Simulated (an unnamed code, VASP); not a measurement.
**AlN: VASP beside the unnamed code**

```xyz
4
Lattice="3.0886 0.0000 -0.3089 -1.5443 2.6748 0.1544 -0.4944 0.0000 4.8116" Properties=species:S:1:pos:R:3 pbc="T T T"
Al   -0.0008    1.7832    0.0073
Al    1.2964    0.8916    2.2587
N    -0.1896    1.7832    1.8451
N     1.1076    0.8916    4.0965
```

Change from the starting cell: engineering shear strain xz -0.2000, normal strain along z -0.0267.

Alike in both runs: task relaxation of the atoms; functional LDA; k mesh 9 × 9 × 6; occupations gaussian, width 0.05 eV; no spin polarisation.

```csv
,VASP,unnamed code
version,VASP 6.6.1,unnamed code
potentials or method,"VASP PAW LDA potentials, release 64 (Al, N)","scalar-relativistic, plane waves, PAW"
plane-wave cutoff (eV),520,520
valence electrons in the cell,16,16
```

```csv
,VASP,unnamed code,unnamed code less VASP
"gap on the k mesh at the Fermi level, each at its own relaxed structure (eV)",3.49,3.49,-0.001
```

The unnamed code warns that its potentials were made for another functional, while VASP's fit it. LDA's correlation is that of Perdew and Zunger in VASP and of Perdew and Wang (1992) in the unnamed code. The unnamed code's warnings: stress scf threshold loose.

Time and hardware:

|  | VASP | unnamed code |
| --- | --- | --- |
| wall time | not given | 34 s |
| run on | 1 core | 1 thread |
| processor | Intel Xeon Platinum 8488C (Sapphire Rapids) | Intel Xeon Platinum 8259CL (Skylake/Cascade Lake) |
| launch command | `mpirun -np 1 vasp_std > vasp.out` | `dft run input.yaml --threads 1 --pin off --max-ram 2048MiB --backend cpu --events-out ev --progress --plain --runs-dir out` |

Each time is that of a single run on a shared host, so it is rough. The unnamed code's time covers its whole relaxation, of 5 steps. The unnamed code was a development build.
